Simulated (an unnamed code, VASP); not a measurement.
One calculation of GaN, two programs

INCAR

```
PREC = Accurate
ENCUT = 520
EDIFF = 1E-6
ISMEAR = 0
SIGMA = 0.05
LREAL = Auto
LASPH = True
NELM = 60
ALGO = Normal
ISIF = 2
LWAVE = False
LCHARG = True
GGA = PE
LELF = True
LVHAR = True
NBANDS = 86
```

File KPOINTS:

```
regular mesh
0
Gamma
  8 5 3
```

Contents of POSCAR:

```
GaN
1.0
    1.6092144556     -2.7872411973      0.0000000000
    0.0000000000      0.0000000000     -5.2430304416
    9.6552867333      5.5744823947     -1.7475020462
Ga N
8 8
Direct
    0.5000000000     -0.2768816870      0.8333333333
    1.0000000000     -0.0269066870      0.0833333333
    0.5000000000     -0.1102316870      0.3333333333
    0.0000000000     -0.1935566870      0.5833333333
    1.0000000000      0.1953433130      0.9166666667
    0.5000000000      0.4453183130      0.1666666667
    1.0000000000      0.3619933130      0.4166666667
    0.5000000000      0.2786683130      0.6666666667
    0.5000000000      0.3463816870      0.8333333333
    1.0000000000      0.5963566870      0.0833333333
    0.5000000000      0.5130316870      0.3333333333
    0.0000000000      0.4297066870      0.5833333333
    1.0000000000     -0.1813933130      0.9166666667
    0.5000000000      0.0685816870      0.1666666667
    1.0000000000     -0.0147433130      0.4166666667
    0.5000000000     -0.0980683130      0.6666666667
```

Input for the unnamed code:

```yaml
crystal:
  lattice:
    - [1.6092144556, -2.7872411973, 0.0]
    - [0.0, 0.0, -5.2430304416]
    - [9.6552867333, 5.5744823947, -1.7475020462]
  atoms:
    - { symbol: Ga, position: [0.5, -0.276881687, 0.8333333333] }
    - { symbol: Ga, position: [1.0, -0.026906687, 0.0833333333] }
    - { symbol: Ga, position: [0.5, -0.110231687, 0.3333333333] }
    - { symbol: Ga, position: [0.0, -0.193556687, 0.5833333333] }
    - { symbol: Ga, position: [1.0, 0.195343313, 0.9166666667] }
    - { symbol: Ga, position: [0.5, 0.445318313, 0.1666666667] }
    - { symbol: Ga, position: [1.0, 0.361993313, 0.4166666667] }
    - { symbol: Ga, position: [0.5, 0.278668313, 0.6666666667] }
    - { symbol: "N", position: [0.5, 0.346381687, 0.8333333333] }
    - { symbol: "N", position: [1.0, 0.596356687, 0.0833333333] }
    - { symbol: "N", position: [0.5, 0.513031687, 0.3333333333] }
    - { symbol: "N", position: [0.0, 0.429706687, 0.5833333333] }
    - { symbol: "N", position: [1.0, -0.181393313, 0.9166666667] }
    - { symbol: "N", position: [0.5, 0.068581687, 0.1666666667] }
    - { symbol: "N", position: [1.0, -0.014743313, 0.4166666667] }
    - { symbol: "N", position: [0.5, -0.098068313, 0.6666666667] }
basis:
  ecutwfc: 420
kpoints:
  mp_grid: { grid: [8, 5, 3] }
hamiltonian:
  xc: pbe
scf:
  occupations: { method: gaussian, width: 0.05 }
output:
  forces: true
  stress: true
  eigenvalues: true
```

Alike in both runs: task single point; functional PBE; k mesh 8 × 5 × 3; occupations gaussian, width 0.05 eV; no spin polarisation.

|  | VASP | unnamed code |
| --- | --- | --- |
| version | VASP 6.6.1 | unnamed code |
| potentials or method | VASP PAW PBE potentials, release 64 (Ga_d, N), cutoff 520 eV | scalar-relativistic, plane waves, PAW |
| valence electrons in the cell | 144 | 144 |

```csv
,VASP,unnamed code,unnamed code less VASP
gap on the k mesh at the Fermi level (eV),none,none,-
pressure (GPa),5.9,5.7,-0.15
"traceless stress, the component that is largest in VASP (GPa)",4.31,4.27,-0.034
rms of the force components (eV/Å),1.305,1.285,-0.0191
```

Atom by atom the forces differ by 0.022 eV/Å (rms over components). A gap of «none» marks a metal or a gap that the smearing closes.

Run times:

|  | unnamed code | VASP |
| --- | --- | --- |
| wall time | 49 s | not given |
| run on | 2 threads | 1 core |
| processor | Arm Neoverse V1 | Intel Xeon 8259CL |
| launch command | `dft run input.yaml --threads 2 --pin off --max-ram 5120MiB --backend cpu --events-out ev --progress --plain --runs-dir out` | `mpirun -np 1 vasp_std > vasp.out` |

Each time is that of a single run on a host shared with other jobs, which can slow it. A run may also have computed things that aren't shown. The unnamed code was a development build. These times show the scale of the cost.
